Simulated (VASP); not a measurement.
# P (Im-3m) in VASP: further runs

The runs below take P through single point, with LDA.

Everything below comes from runs of VASP 6.6.1. Logs are shortened: lines on timing, memory, paths and dates and some standing lists are left out, and cuts for length are marked.

### 1 The cell of the first run

The structure is cubic, space group Im-3m (No. 229). The conventional cell has a = 2.327 Å, b = 2.327 Å, c = 2.327 Å, α = 90.00°, β = 90.00°, γ = 90.00°. Within 2.7 Å of P (site symmetry m-3m) lie 14 P at 2.02 to 2.33 Å.

This isn't the form of P at room conditions, which is orthorhombic.

### 2 Single point, LDA

INCAR reads:

```
SYSTEM = P
ALGO = Normal
EDIFF = 1E-6
ENCUT = 500
GGA_COMPAT = .False.
ISIF = 2
ISMEAR = 0
LASPH = .True.
LCHARG = .False.
LREAL = .False.
LWAVE = .False.
NBANDS = 8
NELM = 120
PREC = Accurate
SIGMA = 0.1
```

KPOINTS reads:

```
k-points
0
Gamma
  24 24 24
  0 0 0
```

POSCAR reads:

```
P
1.0
   -1.1636598898      1.1636598898      1.1636598898
    1.1636598898     -1.1636598898      1.1636598898
    1.1636598898      1.1636598898     -1.1636598898
P
1
Direct
    0.0000000000      0.0000000000      0.0000000000
```

Potentials or basis: VASP PAW LDA potentials, release 64 (P).

The run is started by

```
> cat potpaw_LDA.64/P/POTCAR > POTCAR
> mpirun -np 1 vasp_std > vasp.out
```

OUTCAR:

```text
SYSTEM = P
   EDIFF = 1E-6
   ENCUT = 500
   ISIF = 2
   ISMEAR = 0
   LASPH = .True.
   LREAL = .False.
   NELM = 120
   PREC = Accurate

 ion  position               nearest neighbor table
   1  0.000  0.000  0.000-

  LATTYP: Found a body centered cubic cell.
 ALAT       =     2.3273197796

  Lattice vectors:

 A1 = (  -1.1636598898,   1.1636598898,   1.1636598898)
 A2 = (   1.1636598898,  -1.1636598898,   1.1636598898)
 A3 = (   1.1636598898,   1.1636598898,  -1.1636598898)

Analysis of symmetry for initial positions (statically):
=====================================================================
 Subroutine PRICEL returns:
 Original cell was already a primitive cell.

 Routine SETGRP: Setting up the symmetry group for a
 body centered cubic supercell.

 Subroutine GETGRP returns: Found 48 space group operations
 (whereof 48 operations were pure point group operations)
 out of a pool of 48 trial point group operations.

The static configuration has the point symmetry O_h .

Analysis of symmetry for dynamics (positions and initial velocities):
=====================================================================
 Subroutine PRICEL returns:
 Original cell was already a primitive cell.

 Routine SETGRP: Setting up the symmetry group for a
 body centered cubic supercell.

 Subroutine GETGRP returns: Found 48 space group operations
 (whereof 48 operations were pure point group operations)
 out of a pool of 48 trial point group operations.

The dynamic configuration has the point symmetry O_h .

 Subroutine INISYM returns: Found 48 space group operations
 (whereof 48 operations are pure point group operations),
 and found     1 'primitive' translations

----------------------------------------------------------------------------------------

                                     Primitive cell

  volume of cell :       6.3029

  direct lattice vectors                    reciprocal lattice vectors
    -1.163659890  1.163659890  1.163659890     0.000000000  0.429678813  0.429678813
     1.163659890 -1.163659890  1.163659890     0.429678813  0.000000000  0.429678813
     1.163659890  1.163659890 -1.163659890     0.429678813  0.429678813  0.000000000

  length of vectors
     2.015518052  2.015518052  2.015518052     0.607657605  0.607657605  0.607657605

  position of ions in fractional coordinates (direct lattice)
     0.000000000  0.000000000  0.000000000

  ion indices of the primitive-cell ions
   primitive index   ion index
                 1           1

----------------------------------------------------------------------------------------

 KPOINTS: k-points

Automatic generation of k-mesh.
 Grid dimensions read from file:
 generate k-points for:   24   24   24

 Generating k-lattice:

  Cartesian coordinates                     Fractional coordinates (reciprocal lattice)
     0.000000000  0.017903284  0.017903284     0.041666667  0.000000000  0.000000000
     0.017903284  0.000000000  0.017903284     0.000000000  0.041666667  0.000000000
     0.017903284  0.017903284  0.000000000     0.000000000  0.000000000  0.041666667

  Length of vectors
     0.025319067  0.025319067  0.025319067

  Shift w.r.t. Gamma in fractional coordinates (k-lattice)
     0.000000000  0.000000000  0.000000000

 Subroutine IBZKPT returns following result:
 ===========================================

 Found    413 irreducible k-points:

 Following reciprocal coordinates:
            Coordinates               Weight
  0.000000  0.000000  0.000000      1.000000
  0.041667  0.000000  0.000000     12.000000
  0.083333  0.000000  0.000000     12.000000
  0.125000  0.000000  0.000000     12.000000
  0.166667  0.000000  0.000000     12.000000
  0.208333  0.000000  0.000000     12.000000
[... 16 lines left out ...]
  0.416667  0.041667  0.000000     48.000000
  0.458333  0.041667  0.000000     48.000000
 [... further k-points ...]
   k-points           NKPTS =    413   k-points in BZ     NKDIM =    413   number of bands    NBANDS=      8
   number of dos      NEDOS =    301   number of ions     NIONS =      1
   total plane-waves  NPLWV =   4096
   dimension x,y,z NGX =    16 NGY =   16 NGZ =   16
   dimension x,y,z NGXF=    32 NGYF=   32 NGZF=   32
   ions per type =               1
   NGX,Y,Z   is equivalent  to a cutoff of  13.20, 13.20, 13.20 a.u.
   NGXF,Y,Z  is equivalent  to a cutoff of  26.39, 26.39, 26.39 a.u.
 SYSTEM =  P
   PREC   = accura    normal or accurate (medium, high low for compatibility)
   ISTART =      0    job   : 0-new  1-cont  2-samecut
   ICHARG =      2    charge: 1-file 2-atom 10-const
   ISPIN  =      1    spin polarized calculation?
   LNONCOLLINEAR =      F non collinear calculations
   LSORBIT =      F    spin-orbit coupling
   LASPH  =      T    aspherical Exc in radial PAW
   ENCUT  =  500.0 eV  36.75 Ry    6.06 a.u.   3.67  3.67  3.67*2*pi/ulx,y,z
   NELM   =    120;   NELMIN=  2; NELMDL= -5     # of ELM steps
   EDIFF  = 0.1E-05   stopping-criterion for ELM
   LREAL  =      F    real-space projection
   EDIFFG = 0.1E-04   stopping-criterion for IOM
   NSW    =      0    number of steps for IOM
   IBRION =     -1    ionic relax: 0-MD 1-quasi-New 2-CG
   NFREE  =      0    steps in history (QN), initial steepest desc. (CG)
   ISIF   =      2    stress and relaxation
   ISYM   =      2    0-nonsym 1-usesym 2-fastsym
   POTIM  = 0.5000    time-step for ionic-motion
   TEBEG  =    0.0;   TEEND  =   0.0 temperature during run
   PSTRESS=    0.0 pullay stress
   NELECT =       5.0000    total number of electrons
   NUPDOWN=      -1.0000    fix difference up-down
   EMIN   =  10.00;   EMAX   =-10.00  energy-range for DOS
   EFERMI =   0.00;   METHOD = LEGACY
   ISMEAR =     0;   SIGMA  =   0.10  broadening in eV -4-tet -1-fermi 0-gaus
   EFERMI_NEDOS =   21; number of points for ismear=-14 and -15
   IALGO  =     38    algorithm
   IMIX   =      4    mixing-type and parameters
     AMIX     =   0.40;   BMIX     =  1.00
     AMIX_MAG =   1.60;   BMIX_MAG =  1.00
  volume/ion in A,a.u.               =       6.30        42.53
  Fermi-wavevector in a.u.,A,eV,Ry     =   1.515487  2.863854 31.248496  2.296700
  Thomas-Fermi vector in A             =   2.625004
   LORBIT       =      0    0 simple, 1 ext, 2 COOP (PROOUT), +10 PAW based schemes
   GGA     = CA    functional components
   LHFCALC =     F    Hartree Fock is set to
   AEXX    =    0.0000 exact exchange contribution
   IVDW    =     0    specifies the selected vdW correction
   LEPSILON=     F    determine dielectric tensor
   LRPA    =     F    only Hartree local field effects (RPA)
 non-spin polarized calculation
 Gauss-broadening in eV      SIGMA  =   0.10
  energy-cutoff  :      500.00
  volume of cell :        6.30
 maximum number of plane-waves:       177
   NGX =  7   NGY =  7   NGZ =  7

 number of electron       5.0000001 magnetization

 Free energy of the ion-electron system (eV)
  ---------------------------------------------------
  ext. energy  EPLUGINS =         0.00000000
  ---------------------------------------------------
  free energy    TOTEN  =        -0.84339978 eV

  energy without entropy =       -0.84224955  energy(sigma->0) =       -0.84282467

 E-fermi :  26.1145     XC(G=0): -15.4342

 val. band max:       26.0989107017   @ k =   0.2083   0.2083   0.1250
 cond. band min:      26.1516310892   @ k =   0.2083   0.0833  -0.0000
 fundamental gap:      0.0527203875
 Fermi energy:        26.1145146218

 k-point     1 :       0.0000    0.0000    0.0000
  band No.  band energies     occupation
      1      -1.6670      2.00000
      2      40.9177      0.00000
      3      40.9177      0.00000
      4      40.9177      0.00000
      5      46.0787      0.00000
      6      46.0787      0.00000
      7      46.0787      0.00000
      8      47.5625      0.00000

 k-point     2 :       0.0417    0.0000    0.0000
  band No.  band energies     occupation
      1      -1.5764      2.00000
      2      40.0252      0.00000
      3      40.4864      0.00000
      4      40.5696      0.00000
      5      45.4540      0.00000
      6      46.1899      0.00000
      7      46.6686      0.00000
      8      46.8348      0.00000

 k-point     3 :       0.0833    0.0000    0.0000
  band No.  band energies     occupation
      1      -1.3051      2.00000
      2      37.7868      0.00000
      3      39.5423      0.00000
      4      39.6821      0.00000
      5      44.2694      0.00000
      6      45.4268      0.00000
      7      46.9949      0.00000
      8      48.0875      0.00000

 k-point     4 :       0.1250    0.0000    0.0000
  band No.  band energies     occupation
      1      -0.8538      2.00000
      2      34.9409      0.00000
      3      38.4825      0.00000
      4      38.5344      0.00000
      5      42.9993      0.00000
      6      44.5232      0.00000
      7      47.7019      0.00000
      8      48.6781      0.00000

 k-point     5 :       0.1667    0.0000    0.0000
  band No.  band energies     occupation
      1      -0.2243      2.00000
      2      31.9208      0.00000
      3      37.3250      0.00000
      4      37.4624      0.00000
      5      41.7846      0.00000
      6      43.7287      0.00000
      7      48.5667      0.00000
      8      49.1766      0.00000
[... 177 lines left out ...]
 k-point    22 :       0.3750    0.0417    0.0000
  band No.  band energies     occupation
      1       6.3508      2.00000
      2      16.7643      2.00000
      3      31.4457      0.00000
      4      33.9092      0.00000
      5      37.9764      0.00000
      6      41.2663      0.00000
      7      52.9221      0.00000
      8      56.3974      0.00000

 k-point    23 :       0.4167    0.0417    0.0000
  band No.  band energies     occupation
      1       8.0225      2.00000
      2      14.4805      2.00000
      3      31.1138      0.00000
      4      33.6408      0.00000
      5      37.6698      0.00000
      6      41.0160      0.00000
      7      53.9704      0.00000
      8      57.5388      0.00000

 k-point    24 :       0.4583    0.0417    0.0000
  band No.  band energies     occupation
      1       9.6639      2.00000
      2      12.5331      2.00000
      3      30.9471      0.00000
      4      33.5069      0.00000
      5      37.5162      0.00000
      6      40.8884      0.00000
      7      54.6913      0.00000
      8      58.1285      0.00000

 [... further k-points ...]

------------------------ aborting loop because EDIFF is reached ----------------------------------------

  FORCE on cell =-STRESS in cart. coord.  units (eV):
  Direction    XX          YY          ZZ          XY          YZ          ZX
  --------------------------------------------------------------------------------------
  -------------------------------------------------------------------------------------
  Total       15.4662571     15.4662571     15.4662571     -0.0000000      0.0000000      0.0000000
  in kB     3931.4940288   3931.4940288   3931.4940288     -0.0000000      0.0000000      0.0000000
  external PRESSURE =    3931.4940288 kB  Pullay stress =       0.0000000 kB

 VOLUME and BASIS-vectors are now :
 -----------------------------------------------------------------------------
  energy-cutoff  :      500.00
  volume of cell :        6.30
      direct lattice vectors                 reciprocal lattice vectors
    -1.163659890  1.163659890  1.163659890     0.000000000  0.429678813  0.429678813
     1.163659890 -1.163659890  1.163659890     0.429678813  0.000000000  0.429678813
     1.163659890  1.163659890 -1.163659890     0.429678813  0.429678813  0.000000000

 POSITION                                       TOTAL-FORCE (eV/Angst)
 -----------------------------------------------------------------------------------
      0.00000      0.00000      0.00000        -0.000000      0.000000      0.000000
 -----------------------------------------------------------------------------------
    total drift:                               -0.000000     -0.000000      0.000000

  FREE ENERGIE OF THE ION-ELECTRON SYSTEM (eV)
  ---------------------------------------------------
  free  energy   TOTEN  =        -0.8433997846 eV

  energy  without entropy=       -0.8422495532  energy(sigma->0) =       -0.84282467
```

It took 6.1 s on 1 thread of Intel Xeon 8481C, shared host; peak memory 0.12 GiB.

What came out:

```
Free energy            : -0.8434 eV
Pressure               : 393.1 GPa
Band gap on the k mesh : zero (an odd number of electrons rules out a gap without spin polarisation)
```

Levels at points of the mesh, in eV from the Fermi level:
```
           k point  band 1  band 2  band 3  band 4  band 5  band 6  band 7  band 8
(0.00, 0.00, 0.00)  -27.78   14.80   14.80   14.80   19.96   19.96   19.96   21.45
(0.50, 0.00, 0.00)  -16.10  -14.09    5.90    7.36   10.86   14.03   29.07   32.61
(0.50, 0.50, 0.50)   -4.52   -4.52   -4.52   -3.38   -3.38    6.66   37.62   37.62
```

Caveat: the cell stands under pressure; an odd number of electrons without spin polarisation forces a metal; a magnetic or distorted state may lie lower.

### 3 Single point, LDA

INCAR reads:

```
ALGO = Normal
EDIFF = 1E-6
ENCUT = 500
GGA = CA
GGA_COMPAT = False
ISIF = 2
ISMEAR = 0
LASPH = True
LCHARG = False
LREAL = False
LWAVE = False
NBANDS = 8
NELM = 120
PREC = Accurate
SIGMA = 0.1
```

KPOINTS reads:

```
k-points
0
Gamma
  24 24 24
```

POSCAR is that of step 2.

Potentials or basis: VASP PAW LDA potentials, release 64 (P).

The run is started by

```
> cat potpaw_LDA.64/P/POTCAR > POTCAR
> mpirun -np 1 vasp_std > vasp.out
```

It took 7.2 s on 1 thread of Intel Xeon 8481C, shared host; peak memory 0.12 GiB.

The run converged. Its results:

- Free energy: -0.8434 eV
- Pressure: 393.1 GPa
- Band gap on the k mesh: zero (an odd number of electrons rules out a gap without spin polarisation)

Levels at points of the mesh, in eV from the Fermi level:
```
           k point  band 1  band 2  band 3  band 4  band 5  band 6
(0.00, 0.00, 0.00)  -27.78   14.80   14.80   14.80   19.96   19.96
(0.50, 0.00, 0.00)  -16.10  -14.09    5.90    7.36   10.86   14.03
(0.50, 0.50, 0.50)   -4.52   -4.52   -4.52   -3.38   -3.38    6.66
```

Caveat: the cell stands under pressure; an odd number of electrons without spin polarisation forces a metal; a magnetic or distorted state may lie lower.

The gap in the log of VASP goes by the Fermi energy; the results here count the filled bands.